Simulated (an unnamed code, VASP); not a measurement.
## Sn4SeS3: VASP beside the unnamed code

```xyz
8
Lattice="4.1760 0.0000 0.0000 0.0000 4.1760 0.0000 0.0000 0.0000 11.8067" Properties=species:S:1:pos:R:3 pbc="T T T"
Sn    0.0000    0.0000    0.0000
Sn    2.0880    2.0880    2.8896
Sn    0.0000    0.0000    5.9033
Sn    2.0880    2.0880    8.9171
Se    2.0880    2.0880    5.9033
S     0.0000    0.0000    8.8771
S     2.0880    2.0880    0.0000
S     0.0000    0.0000    2.9295
```

Alike in both runs: task relaxation of cell and atoms; functional PBE; k mesh 8 × 8 × 4; occupations gaussian, width 0.02 eV; no spin polarisation.

```csv
,VASP,unnamed code
version,VASP 6.6.1,unnamed code
potentials or method,"VASP PAW PBE potentials, release 64 (Sn_d, Se, S)","scalar-relativistic, plane waves, PAW"
plane-wave cutoff (eV),600,420
valence electrons in the cell,80,90
```

```tsv
	VASP	unnamed code	unnamed code less VASP
gap on the k mesh at the Fermi level, each at its own relaxed structure (eV)	0.13	0.13	0.000
relaxed volume (Å³/atom)	25.74	25.74	0.000
relaxed length of the cell vector where the two differ most in proportion (Å)	4.176	4.176	0.0000
```

VASP's potentials hold 80 valence electrons a cell and the unnamed code's 90, so a difference there can come from the potentials and not from the codes.

Noted on VASP's run: the relaxation stopped at its first step, so nothing moved.

How long it took:

|  | VASP | unnamed code |
| --- | --- | --- |
| wall time | not given | 20 s |
| run on | 4 cores (one MPI rank each) | 4 threads |
| processor | virtual AMD Turin | Arm Neoverse V1 |
| launch command | `mpirun -np 4 vasp_std > vasp.out` | `dft run input.yaml --threads 4 --pin off --max-ram 8192MiB --backend cpu --events-out ev --progress --plain --runs-dir out` |

Each time is that of a single run on a host shared with other jobs, which can slow it. The unnamed code's time covers its whole relaxation, of 2 steps. The unnamed code was a development build. These times show the scale of the cost.
